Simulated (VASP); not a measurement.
## Li3O2: single point with PBE

Li3O2:

```
Li O
1.0
     4.55922    0.00000    0.00000
     0.00000    4.55922    0.00000
     0.00000    0.00000    4.55922
Li O
6 4
Direct
  0.00000 0.50000 0.50000
  0.00000 0.50000 0.00000
  0.50000 0.00000 0.50000
  0.00000 0.00000 0.50000
  0.50000 0.00000 0.00000
  0.50000 0.50000 0.00000
  0.25000 0.25000 0.25000
  0.25000 0.75000 0.75000
  0.75000 0.75000 0.25000
  0.75000 0.25000 0.75000
```

```yaml
Program: VASP 6.6.1
Task: single point
Functional: PBE
Potentials_or_basis: VASP PAW PBE potentials, release 64 (Li_sv, O)
Cutoff: 750 eV
k_mesh: 4 × 4 × 4
Occupations: gaussian, width 0.1 eV
Spin: collinear spin, ferromagnetic start
Starting_moments: "[0.0, 0.0, 0.0, 0.0, 0.0, 0.0, 0.5, 0.5, 0.5, 0.5] μB"
```

```yaml
Pressure: -0.3 GPa
Band_gap_on_the_k_mesh: zero (filled and empty bands overlap)
Net_moment: 2.00 μB per cell
Site_moments: Li -0.00; O +0.41 μB
Valence_electrons_inside_the_program's_atomic_spheres: Li 2.11; O 4.94
```

Levels at points of the mesh, in eV from the Fermi level:
Spin up:
```csv
k point,band 18,band 19,band 20,band 21,band 22,band 23,band 24,band 25,band 26,band 27
"(0.00, 0.00, 0.00)",-1.72,-1.72,-0.76,-0.76,-0.76,5.56,6.12,6.12,6.12,13.16
"(0.50, 0.00, 0.00)",-1.68,-1.35,-1.35,-1.31,-1.31,6.74,6.74,7.99,7.99,11.29
"(0.50, 0.50, 0.00)",-1.64,-1.14,-1.14,-1.13,-1.13,8.06,8.06,8.73,8.73,10.68
"(0.50, 0.50, 0.50)",-1.12,-1.12,-1.12,-1.07,-1.07,8.94,9.17,9.90,9.90,9.90
```
Spin down:
```csv
k point,band 16,band 17,band 18,band 19,band 20,band 21,band 22,band 23,band 24,band 25
"(0.00, 0.00, 0.00)",-1.44,-0.92,-0.92,-0.92,0.31,0.31,0.31,5.67,6.12,6.12
"(0.50, 0.00, 0.00)",-1.42,-0.97,-0.97,-0.83,-0.83,0.02,0.02,6.93,6.93,8.10
"(0.50, 0.50, 0.00)",-1.25,-1.06,-1.06,-0.77,-0.77,0.34,0.34,8.45,8.45,8.81
"(0.50, 0.50, 0.50)",-0.79,-0.79,-0.70,-0.70,0.39,0.39,0.39,9.10,9.89,10.02
```

Run time: 2.1 min on 1 thread of Oxide Virtual Turin-like Processor, on a shared host, peak memory 0.3 GiB.
